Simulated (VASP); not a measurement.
# PtSe2 in VASP: single point with PBE+D4

Aim: the single point of PtSe2 with PBE+D4.

Program: VASP 6.6.1. These are calculated values, not measurements. Logs are shortened: lines on timing, memory, paths and dates and some standing lists are left out, and cuts for length are marked.

### 1 The cell of the first run

The cell holds a sheet with vacuum, 3 atoms: a = 3.704 Å, b = 3.704 Å, c = 29.040 Å, α = 90.00°, β = 90.00°, γ = 120.00°.

### 2 Single point, PBE+D4

The input, INCAR:

```
PREC = Accurate
ENCUT = 400
EDIFF = 1E-6
ISMEAR = 0
SIGMA = 0.03
LREAL = F
LASPH = T
NELM = 120
ALGO = Normal
ISIF = 2
LWAVE = F
LCHARG = T
LDIPOL = T
IDIPOL = 3
DIPOL = 0.5 0.5 0.286
GGA = PE
IVDW = 13
LELF = T
LVHAR = T
LVACPOTAV = T
NBANDS = 18
GGA_COMPAT = F
NELMDL = -8
```

The input, KPOINTS:

```
regular mesh
0
Gamma
  12 12 1
```

The input, POSCAR:

```
PtSe2
1.0
    3.7036066357      0.0000000000      0.0000000000
   -1.8518033179      3.2074174322      0.0000000000
    0.0000000000      0.0000000000     29.0400000030
Se Pt
2 1
Direct
    0.3333333333      0.6666666667      0.2405565109
    0.6666666667      0.3333333333      0.3317575386
    0.0000000000      0.0000000000      0.2861570248
```

Potentials or basis: VASP PAW PBE potentials, release 64 (Se, Pt).

Run with:

```sh
> cat potpaw_PBE.64/Se/POTCAR potpaw_PBE.64/Pt/POTCAR > POTCAR
> mpirun -np 1 vasp_std > vasp.out
```

OUTCAR:

```text
PREC = Accurate
   ENCUT = 400
   EDIFF = 1E-6
   ISMEAR = 0
   LREAL = F
   LASPH = T
   NELM = 120
   ISIF = 2
   GGA = PE
   IVDW = 13
   NELMDL = -8

 ion  position               nearest neighbor table
   1  0.333  0.667  0.241-   3 2.52   3 2.52   3 2.52
   2  0.667  0.333  0.332-   3 2.52   3 2.52   3 2.52
   3  0.000  0.000  0.286-   2 2.52   2 2.52   2 2.52   1 2.52   1 2.52   1 2.52

  LATTYP: Found a hexagonal cell.
 ALAT       =     3.7036066357
 C/A-ratio  =     7.8410055007

  Lattice vectors:

 A1 = (   3.7036066357,   0.0000000000,   0.0000000000)
 A2 = (  -1.8518033179,   3.2074174322,   0.0000000000)
 A3 = (   0.0000000000,   0.0000000000,  29.0400000030)

Analysis of symmetry for initial positions (statically):
=====================================================================
 Subroutine PRICEL returns:
 Original cell was already a primitive cell.

 Routine SETGRP: Setting up the symmetry group for a
 hexagonal supercell.

 Subroutine GETGRP returns: Found 12 space group operations
 (whereof  6 operations were pure point group operations)
 out of a pool of 24 trial point group operations.

The static configuration has the point symmetry C_3v.
 The point group associated with its full space group is D_3d.

Analysis of symmetry for dynamics (positions and initial velocities):
=====================================================================
 Subroutine PRICEL returns:
 Original cell was already a primitive cell.

 Routine SETGRP: Setting up the symmetry group for a
 hexagonal supercell.

 Subroutine GETGRP returns: Found 12 space group operations
 (whereof  6 operations were pure point group operations)
 out of a pool of 24 trial point group operations.

The dynamic configuration has the point symmetry C_3v.
 The point group associated with its full space group is D_3d.

 Subroutine INISYM returns: Found 12 space group operations
 (whereof  6 operations are pure point group operations),
 and found     1 'primitive' translations

----------------------------------------------------------------------------------------

                                     Primitive cell

  volume of cell :     344.9665

  direct lattice vectors                    reciprocal lattice vectors
     3.703606636  0.000000000  0.000000000     0.270007076  0.155888658  0.000000000
    -1.851803318  3.207417432  0.000000000     0.000000000  0.311777317  0.000000000
     0.000000000  0.000000000 29.040000003     0.000000000  0.000000000  0.034435262

[... 84 lines left out ...]
   NFREE  =      0    steps in history (QN), initial steepest desc. (CG)
   ISIF   =      2    stress and relaxation
   ISYM   =      2    0-nonsym 1-usesym 2-fastsym
   POTIM  = 0.5000    time-step for ionic-motion
   TEBEG  =    0.0;   TEEND  =   0.0 temperature during run
   PSTRESS=    0.0 pullay stress
   NELECT =      22.0000    total number of electrons
   NUPDOWN=      -1.0000    fix difference up-down
   EMIN   =  10.00;   EMAX   =-10.00  energy-range for DOS
   EFERMI =   0.00;   METHOD = LEGACY
   ISMEAR =     0;   SIGMA  =   0.03  broadening in eV -4-tet -1-fermi 0-gaus
   EFERMI_NEDOS =   21; number of points for ismear=-14 and -15
   IALGO  =     38    algorithm
   IMIX   =      4    mixing-type and parameters
     AMIX     =   0.40;   BMIX     =  1.00
     AMIX_MAG =   1.60;   BMIX_MAG =  1.00
  volume/ion in A,a.u.               =     114.99       775.98
  Fermi-wavevector in a.u.,A,eV,Ry     =   0.654069  1.236011  5.820653  0.427806
  Thomas-Fermi vector in A             =   1.724510
   LORBIT       =      0    0 simple, 1 ext, 2 COOP (PROOUT), +10 PAW based schemes
   GGA     = PE    functional components
   LHFCALC =     F    Hartree Fock is set to
   AEXX    =    0.0000 exact exchange contribution
   IVDW    =    13    specifies the selected vdW correction
   LEPSILON=     F    determine dielectric tensor
   LRPA    =     F    only Hartree local field effects (RPA)
 non-spin polarized calculation
 Gauss-broadening in eV      SIGMA  =   0.03
  energy-cutoff  :      400.00
  volume of cell :      344.97
 maximum number of plane-waves:      6354
   NGX = 13   NGY = 13   NGZ = 95

 dipolmoment           0.000000      0.000000     -0.000002 electrons x Angstroem

 number of electron      21.9999999 magnetization

 dipolmoment           0.000000      0.000000      0.000006 electrons x Angstroem

 Free energy of the ion-electron system (eV)
  ---------------------------------------------------
  ext. energy  EPLUGINS =         0.00000000
  ---------------------------------------------------
  free energy    TOTEN  =       -14.28549394 eV

  energy without entropy =      -14.28549394  energy(sigma->0) =      -14.28549394

 E-fermi :  -3.5397     XC(G=0):  -2.3557

 val. band max:       -3.6898973945   @ k =   0.0833   0.0000   0.0000
 cond. band min:      -2.3200678192   @ k =   0.2500   0.0000   0.0000
 fundamental gap:      1.3698295752
 Fermi energy:        -3.5397341152

 k-point     1 :       0.0000    0.0000    0.0000
  band No.  band energies     occupation
      1     -17.7556      2.00000
      2     -15.9838      2.00000
      3      -8.8616      2.00000
      4      -8.8018      2.00000
      5      -8.8018      2.00000
      6      -6.5849      2.00000
[... 376 lines left out ...]
      5      -8.6187      2.00000
      6      -7.1801      2.00000
[... 10 lines left out ...]
     17       5.0837      0.00000
     18       5.3246      0.00000

------------------------ aborting loop because EDIFF is reached ----------------------------------------

  DFT-D4 for vdW energy calculation

  Edisp (eV):   -1.01686

  FORCE on cell =-STRESS in cart. coord.  units (eV):
  Direction    XX          YY          ZZ          XY          YZ          ZX
  --------------------------------------------------------------------------------------
  -------------------------------------------------------------------------------------
  Total      -0.02899    -0.02899    -0.02721     0.00000     0.00000    -0.00000
  in kB      -0.13466    -0.13466    -0.12637     0.00000     0.00000    -0.00000
  external pressure =       -0.13 kB  Pullay stress =        0.00 kB

 VOLUME and BASIS-vectors are now :
 -----------------------------------------------------------------------------
  energy-cutoff  :      400.00
  volume of cell :      344.97
      direct lattice vectors                 reciprocal lattice vectors
     3.703606636  0.000000000  0.000000000     0.270007076  0.155888658  0.000000000
    -1.851803318  3.207417432  0.000000000     0.000000000  0.311777317  0.000000000
     0.000000000  0.000000000 29.040000003     0.000000000  0.000000000  0.034435262

 POSITION                                       TOTAL-FORCE (eV/Angst)
 -----------------------------------------------------------------------------------
     -0.00000      2.13828      6.98576         0.000000      0.000000      0.007529
      1.85180      1.06914      9.63424        -0.000000     -0.000000     -0.007529
      0.00000      0.00000      8.31000         0.000000      0.000000      0.000000
 -----------------------------------------------------------------------------------
    total drift:                               -0.000000     -0.000000      0.000044

  FREE ENERGIE OF THE ION-ELECTRON SYSTEM (eV)
  ---------------------------------------------------
  free  energy   TOTEN  =       -15.3023581698 eV

  energy  without entropy=      -15.3023581698  energy(sigma->0) =      -15.30235817

 vacuum level on the upper side and lower side of the slab         1.957         1.957
```

stdout:

```text
POSCAR found type information on POSCAR SePt
 POSCAR found :  2 types and       3 ions
 scaLAPACK will be used
 LDA part: xc-table for (Slater+PW92), standard interpolation
 POSCAR, INCAR and KPOINTS ok, starting setup
 FFT: planning ... GRIDC
 FFT: planning ... GRID_SOFT
 FFT: planning ... GRID
 WAVECAR not read
 entering main loop
 -----------------------------------------------------------------------------
|                                                                             |
|           W    W    AA    RRRRR   N    N  II  N    N   GGGG   !!!           |
|           W    W   A  A   R    R  NN   N  II  NN   N  G    G  !!!           |
|           W    W  A    A  R    R  N N  N  II  N N  N  G       !!!           |
|           W WW W  AAAAAA  RRRRR   N  N N  II  N  N N  G  GGG   !            |
|           WW  WW  A    A  R   R   N   NN  II  N   NN  G    G                |
|           W    W  A    A  R    R  N    N  II  N    N   GGGG   !!!           |
|                                                                             |
|     Did not find any points to average over, which means that no vacuum     |
|     field-free region was found. Please increase the size of  your cell     |
|     in the dimension of the dipole correction to obtain accurate            |
|     workfunction values.                                                    |
|                                                                             |
 -----------------------------------------------------------------------------
```

Wall time 3.6 min (1 thread of Intel Xeon 8481C, shared host); peak memory 0.34 GiB.

What came out:

```
Free energy                : -15.3024 eV
Largest force              : 0.008 eV/Å
Band gap on the k mesh     : 1.37 eV (least direct gap 1.67 eV)
Dispersion energy per atom : -0.339 eV
```

Forces in eV/Å, atoms in the order of the input:
```
Se   0.000  0.000  0.008
Se   0.000  0.000 -0.008
Pt   0.000  0.000  0.000
```

Caveat: spin-orbit coupling is left out, which moves the levels of the heavy elements.
